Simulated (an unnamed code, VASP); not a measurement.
**MgSe: VASP beside the unnamed code**

```
CELL_PARAMETERS angstrom
0.00000 2.99650 2.99650
2.99650 0.00000 2.99650
2.99650 2.99650 0.00000
ATOMIC_POSITIONS crystal
Mg 0.00000 0.00000 0.00000
Se 0.75000 0.75000 0.75000
```

Alike in both runs: task single point; functional PBE; k mesh 8 × 8 × 8; occupations gaussian, width 0.02 eV; no spin polarisation.

|  | VASP | unnamed code |
| --- | --- | --- |
| version | VASP 6.6.1 | unnamed code |
| potentials or method | VASP PAW PBE potentials, release 64 (Mg, Se), cutoff 600 eV | scalar-relativistic, plane waves, PAW |
| valence electrons in the cell | 8 | 26 |

|  | VASP | unnamed code | unnamed code less VASP |
| --- | --- | --- | --- |
| gap on the k mesh at the Fermi level (eV) | 2.54 | 2.55 | +0.008 |
| least direct gap on the mesh (eV) | 2.54 | 2.55 | +0.008 |
| pressure (GPa) | 0.0 | 0.0 | +0.05 |

The functional is the same, so the differences come from potentials, cutoffs and numerics. VASP's potentials hold 8 valence electrons a cell and the unnamed code's 26, so a difference there can come from the potentials and not from the codes.
